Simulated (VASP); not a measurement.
Here is a VASP 6.6.1 calculation.

Contents of INCAR:

```
SYSTEM = AgCl
PREC = Accurate
ENCUT = 630
EDIFF = 1E-6
ISMEAR = -1
SIGMA = 0.02
LREAL = .False.
LASPH = .True.
NELM = 120
ALGO = Normal
ISIF = 2
LWAVE = .False.
LCHARG = .False.
GGA = PE
NBANDS = 34
GGA_COMPAT = .False.
```

The input KPOINTS:

```
regular mesh
0
Gamma
  8 8 6
  0 0 0
```

File POSCAR:

```
AgCl
1.0
    1.8631438178     -5.5561090586      0.0000000000
    1.8631438178      5.5561090586      0.0000000000
    0.0000000000      0.0000000000      3.9419952114
Ag Cl
2 2
Direct
    0.3957836907      0.6042163093      0.7500000000
    0.6042163093      0.3957836907      0.2500000000
    0.8659204715      0.1340795285      0.2500000000
    0.1340795285      0.8659204715      0.7500000000
```

Potentials or basis: VASP PAW PBE potentials, release 64 (Ag_sv_GW, Cl).

Command:

```bash
$ cat potpaw_PBE.64/Ag_sv_GW/POTCAR potpaw_PBE.64/Cl/POTCAR > POTCAR
$ mpirun -np 1 vasp_std > vasp.out
```

(1) Predict the largest force.

(2) Predict the pressure.

(3) What does it give for the band gap on the k mesh?

## Answers

(1) 0.017 eV/Å.

(2) 1.5 GPa.

(3) 0.45 eV (least direct gap 1.97 eV).

Caveat: semilocal functionals underestimate gaps, and a narrow one can read as zero.

Run time: the PBE single point behind this (4 atoms in its input) took 9.7 min on one MPI rank of AMD EPYC 7571. The host was shared with other jobs, which can slow a run.
